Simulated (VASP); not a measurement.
Write the native input for VASP 6.6.1 that does the following.

```yaml
Task: single point
Functional: PBE
Potentials_or_basis: VASP PAW PBE potentials, release 64 (Ac, As)
Cutoff: 520 eV
k_mesh: 6 × 6 × 4
Occupations: gaussian, width 0.05 eV
Spin: no spin polarisation
Dipole_correction: no
Further_INCAR_settings: ALGO = Normal; EDIFF = 1e-07; NBANDS = 15
```

The structure of AcAs lies in POSCAR:

```
AcAs
1.0
    4.3656898090      0.0000000000      0.0000000000
   -2.1828449045      3.7807982797      0.0000000000
    0.0000000000      0.0000000000      4.2606969594
Ac As
1 1
Direct
    0.0000000000      0.0000000000      0.0000000000
    0.6666666667      0.3333333333      0.5000000000
```

These files were run (other wordings do the same):

INCAR

```
PREC = Accurate
ENCUT = 520
EDIFF = 1E-7
ISMEAR = 0
SIGMA = 0.05
LREAL = False
LASPH = True
NELM = 80
ALGO = Normal
ISIF = 2
LWAVE = False
LCHARG = False
GGA = PE
NBANDS = 15
```

KPOINTS

```
regular mesh
0
Gamma
  6 6 4
```

Potentials or basis: VASP PAW PBE potentials, release 64 (Ac, As).

Launch:

```sh
$ cat potpaw_PBE.64/Ac/POTCAR potpaw_PBE.64/As/POTCAR > POTCAR
$ mpirun -np 1 vasp_std > vasp.out
```

Results of the run:

```yaml
Pressure: -2.9 GPa
Band_gap_on_the_k_mesh: 0.16 eV (least direct gap 0.28 eV)
```

Caveat: the stress differs along the axes, from -8 to -1 GPa; spin-orbit coupling is left out, which moves the levels of the heavy elements.

Run time: 28 s on 1 thread of Intel(R) Xeon(R) Platinum 8488C (Sapphire Rapids) (shared host), peak memory 0.19 GiB.
